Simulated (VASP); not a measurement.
# BAs in VASP: further runs, part 2 of 2

VASP 6.6.1. Earlier steps stand in the parts before.

### 3 Single point, PBE+D3(BJ) (layers slid over each other)

Contents of INCAR:

```
PREC     = Accurate       # precision mode
ENCUT    = 420            # plane-wave cutoff, eV
EDIFF    = 1E-6           # SCF threshold, eV
ISMEAR   = 0              # smearing method
SIGMA    = 0.05           # smearing width, eV
LREAL    = F              # projectors in reciprocal space
LASPH    = T              # aspherical terms in the spheres
NELM     = 120            # most SCF steps
ALGO     = Normal         # electronic algorithm
ISIF     = 2              # what is computed and relaxed
LWAVE    = F              # write WAVECAR
LCHARG   = F              # write CHGCAR
LDIPOL   = T            
IDIPOL   = 3            
DIPOL    = 0.5 0.5 0.342
GGA      = PE             # functional
IVDW     = 12             # dispersion correction
NBANDS   = 16             # bands
GGA_COMPAT= F            
NELMDL   = -8
```

Contents of KPOINTS:

```
regular mesh
0
Gamma
  9 9 1
```

Contents of POSCAR:

```
BAs
1.0
    3.3752581598      0.0000000000      0.0000000000
   -1.6876290799      2.9230593107      0.0000000000
    0.0000000000      0.0000000000     17.5000000000
B As
2 2
Direct
    0.3333333333      0.6666666667      0.2571428571
    1.2222222222     -0.2222222222      0.4274285714
    0.6666666667      0.3333333333      0.2571428571
    1.5555555556     -0.5555555556      0.4274285714
```

Potentials or basis: VASP PAW PBE potentials, release 64 (B, As).

The run is started by

```sh
cat potpaw_PBE.64/B/POTCAR potpaw_PBE.64/As/POTCAR > POTCAR
mpirun -np 1 vasp_std > vasp.out
```

OUTCAR:

```text
PREC = Accurate
   ENCUT = 420
   EDIFF = 1E-6
   ISMEAR = 0
   LREAL = F
   LASPH = T
   NELM = 120
   ISIF = 2
   GGA = PE
   IVDW = 12
   NELMDL = -8
 IVDW          = 12

 ion  position               nearest neighbor table
   1  0.333  0.667  0.257-   3 1.95   3 1.95   3 1.95
   2  0.222  0.778  0.427-   4 1.95   4 1.95   4 1.95
   3  0.667  0.333  0.257-   1 1.95   1 1.95   1 1.95
   4  0.556  0.444  0.427-   2 1.95   2 1.95   2 1.95

  LATTYP: Found a hexagonal cell.
 ALAT       =     3.3752581598
 C/A-ratio  =     5.1847885914

  Lattice vectors:

 A1 = (   3.3752581598,   0.0000000000,   0.0000000000)
 A2 = (  -1.6876290799,   2.9230593107,   0.0000000000)
 A3 = (   0.0000000000,   0.0000000000,  17.5000000000)

Analysis of symmetry for initial positions (statically):
=====================================================================
 Subroutine PRICEL returns:
 Original cell was already a primitive cell.

 Routine SETGRP: Setting up the symmetry group for a
 hexagonal supercell.

 Subroutine GETGRP returns: Found  2 space group operations
 (whereof  2 operations were pure point group operations)
 out of a pool of 24 trial point group operations.

The static configuration has the point symmetry C_1h.

Analysis of symmetry for dynamics (positions and initial velocities):
=====================================================================
 Subroutine PRICEL returns:
 Original cell was already a primitive cell.

 Routine SETGRP: Setting up the symmetry group for a
 hexagonal supercell.

 Subroutine GETGRP returns: Found  2 space group operations
 (whereof  2 operations were pure point group operations)
 out of a pool of 24 trial point group operations.

The dynamic configuration has the point symmetry C_1h.

 Subroutine INISYM returns: Found  2 space group operations
 (whereof  2 operations are pure point group operations),
 and found     1 'primitive' translations

----------------------------------------------------------------------------------------

                                     Primitive cell

  volume of cell :     172.6564

  direct lattice vectors                    reciprocal lattice vectors
     3.375258160  0.000000000  0.000000000     0.296273634  0.171053662  0.000000000
    -1.687629080  2.923059311  0.000000000     0.000000000  0.342107324  0.000000000
     0.000000000  0.000000000 17.500000000     0.000000000  0.000000000  0.057142857

  length of vectors
     3.375258160  3.375258160 17.500000000     0.342107324  0.342107324  0.057142857

  position of ions in fractional coordinates (direct lattice)
     0.333333333  0.666666667  0.257142857
     0.222222222  0.777777778  0.427428571
     0.666666667  0.333333333  0.257142857
     0.555555556  0.444444444  0.427428571

  ion indices of the primitive-cell ions
   primitive index   ion index
                 1           1
                 2           2
                 3           3
                 4           4

----------------------------------------------------------------------------------------

 KPOINTS: regular mesh

[... 29 lines left out ...]
  0.333333 -0.000000  0.000000      4.000000
[... 16 lines left out ...]
 -0.222222 -0.444444  0.000000      4.000000
  0.444444  0.333333  0.000000      4.000000
   k-points           NKPTS =     25   k-points in BZ     NKDIM =     25   number of bands    NBANDS=     16
   number of dos      NEDOS =    301   number of ions     NIONS =      4
   total plane-waves  NPLWV =  69120
   dimension x,y,z NGX =    24 NGY =   24 NGZ =  120
   dimension x,y,z NGXF=    48 NGYF=   48 NGZF=  240
   ions per type =               2   2
   NGX,Y,Z   is equivalent  to a cutoff of  11.82, 11.82, 11.40 a.u.
   NGXF,Y,Z  is equivalent  to a cutoff of  23.64, 23.64, 22.80 a.u.
 SYSTEM =  unknown system
   PREC   = accura    normal or accurate (medium, high low for compatibility)
   ISTART =      0    job   : 0-new  1-cont  2-samecut
   ICHARG =      2    charge: 1-file 2-atom 10-const
   ISPIN  =      1    spin polarized calculation?
   LNONCOLLINEAR =      F non collinear calculations
   LSORBIT =      F    spin-orbit coupling
   LASPH  =      T    aspherical Exc in radial PAW
   ENCUT  =  420.0 eV  30.87 Ry    5.56 a.u.   5.64  5.64 29.24*2*pi/ulx,y,z
   NELM   =    120;   NELMIN=  2; NELMDL= -8     # of ELM steps
   EDIFF  = 0.1E-05   stopping-criterion for ELM
   LREAL  =      F    real-space projection
   EDIFFG = 0.1E-04   stopping-criterion for IOM
   NSW    =      0    number of steps for IOM
   IBRION =     -1    ionic relax: 0-MD 1-quasi-New 2-CG
   NFREE  =      0    steps in history (QN), initial steepest desc. (CG)
   ISIF   =      2    stress and relaxation
   ISYM   =      2    0-nonsym 1-usesym 2-fastsym
   POTIM  = 0.5000    time-step for ionic-motion
   TEBEG  =    0.0;   TEEND  =   0.0 temperature during run
   PSTRESS=    0.0 pullay stress
   NELECT =      16.0000    total number of electrons
   NUPDOWN=      -1.0000    fix difference up-down
   EMIN   =  10.00;   EMAX   =-10.00  energy-range for DOS
   EFERMI =   0.00;   METHOD = LEGACY
   ISMEAR =     0;   SIGMA  =   0.05  broadening in eV -4-tet -1-fermi 0-gaus
   EFERMI_NEDOS =   21; number of points for ismear=-14 and -15
   IALGO  =     38    algorithm
   IMIX   =      4    mixing-type and parameters
     AMIX     =   0.40;   BMIX     =  1.00
     AMIX_MAG =   1.60;   BMIX_MAG =  1.00
  volume/ion in A,a.u.               =      43.16       291.29
  Fermi-wavevector in a.u.,A,eV,Ry     =   0.740833  1.399972  7.467343  0.548834
  Thomas-Fermi vector in A             =   1.835330
   LORBIT       =      0    0 simple, 1 ext, 2 COOP (PROOUT), +10 PAW based schemes
   GGA     = PE    functional components
   LHFCALC =     F    Hartree Fock is set to
   AEXX    =    0.0000 exact exchange contribution
   IVDW    =    12    specifies the selected vdW correction
   LEPSILON=     F    determine dielectric tensor
   LRPA    =     F    only Hartree local field effects (RPA)
 non-spin polarized calculation
 Gauss-broadening in eV      SIGMA  =   0.05
  energy-cutoff  :      420.00
  volume of cell :      172.66
 maximum number of plane-waves:      3407
   NGX = 11   NGY = 11   NGZ = 59

 dipolmoment           0.000000      0.000000      0.000147 electrons x Angstroem

 number of electron      15.9999999 magnetization

 dipolmoment           0.000000      0.000000     -0.000426 electrons x Angstroem

 Free energy of the ion-electron system (eV)
  ---------------------------------------------------
  ext. energy  EPLUGINS =         0.00000000
  ---------------------------------------------------
  free energy    TOTEN  =       -20.74318667 eV

  energy without entropy =      -20.74318667  energy(sigma->0) =      -20.74318667

 E-fermi :  -1.1565     XC(G=0):  -4.2289

 val. band max:       -1.4030251728   @ k =  -0.2222  -0.4444   0.0000
 cond. band min:      -0.8773620636   @ k =  -0.2222  -0.4444   0.0000
 fundamental gap:      0.5256631092
 Fermi energy:        -1.1564685976

 k-point     1 :       0.0000    0.0000    0.0000
  band No.  band energies     occupation
      1     -16.0467      2.00000
      2     -15.1841      2.00000
      3      -6.9395      2.00000
      4      -3.9771      2.00000
      5      -3.3667      2.00000
      6      -3.3134      2.00000
[... 433 lines left out ...]
      3      -9.8306      2.00000
      4      -9.2016      2.00000
      5      -7.3783      2.00000
      6      -6.8271      2.00000
[... 8 lines left out ...]
     15       6.3076      0.00000
     16       6.8089      0.00000

 [... further k-points ...]

------------------------ aborting loop because EDIFF is reached ----------------------------------------

 vacuum level on the upper side and lower side of the slab       (xc-potential included)        -0.107        -0.102

 Edisp (eV)   -0.84714

 E8    (eV) :    -0.3532

  FORCE on cell =-STRESS in cart. coord.  units (eV):
  Direction    XX          YY          ZZ          XY          YZ          ZX
  --------------------------------------------------------------------------------------
  -------------------------------------------------------------------------------------
  Total       0.32721     0.11876     2.38095    -0.18052     0.44707    -0.77435
  in kB       3.03633     1.10201    22.09417    -1.67517     4.14863    -7.18564
  external pressure =        8.74 kB  Pullay stress =        0.00 kB

 VOLUME and BASIS-vectors are now :
 -----------------------------------------------------------------------------
  energy-cutoff  :      420.00
  volume of cell :      172.66
      direct lattice vectors                 reciprocal lattice vectors
     3.375258160  0.000000000  0.000000000     0.296273634  0.171053662  0.000000000
    -1.687629080  2.923059311  0.000000000     0.000000000  0.342107324  0.000000000
     0.000000000  0.000000000 17.500000000     0.000000000  0.000000000  0.057142857

 POSITION                                       TOTAL-FORCE (eV/Angst)
 -----------------------------------------------------------------------------------
     -0.00000      1.94871      4.50000        -0.213502      0.123265     -0.196549
     -0.56254      2.27349      7.48000         0.113602     -0.065588      0.298982
      1.68763      0.97435      4.50000         0.473353     -0.273291     -0.609157
      1.12509      1.29914      7.48000        -0.373453      0.215613      0.506723
 -----------------------------------------------------------------------------------
    total drift:                               -0.000000      0.000000      0.000114

  FREE ENERGIE OF THE ION-ELECTRON SYSTEM (eV)
  ---------------------------------------------------
  free  energy   TOTEN  =       -21.5903308031 eV

  energy  without entropy=      -21.5903308031  energy(sigma->0) =      -21.59033080

 vacuum level on the upper side and lower side of the slab         3.343         3.348
```

Wall time 53 s (1 thread of Intel Xeon (Emerald Rapids), shared host); peak memory 0.26 GiB.

Results:

```yaml
Free_energy: -21.5903 eV
Largest_force: 0.818 eV/Å
Band_gap_on_the_k_mesh: 0.53 eV
Dispersion_energy_per_atom: -0.212 eV
```

Forces in eV/Å, atoms in the order of the input:
```
B   -0.214  0.123 -0.197
B    0.114 -0.066  0.299
As   0.473 -0.273 -0.609
As  -0.373  0.216  0.507
```

Levels at points of the mesh, in eV from the valence-band top:
| k point | band 5 | band 6 | band 7 | band 8 | band 9 | band 10 | band 11 | band 12 |
| --- | --- | --- | --- | --- | --- | --- | --- | --- |
| (0.00, 0.00, 0.00) | -1.96 | -1.91 | -1.75 | -1.65 | 3.04 | 3.80 | 3.83 | 4.25 |

Caveat: the cell differs from its parent crystal (layers slid over each other); semilocal functionals underestimate gaps, and a narrow one can read as zero.
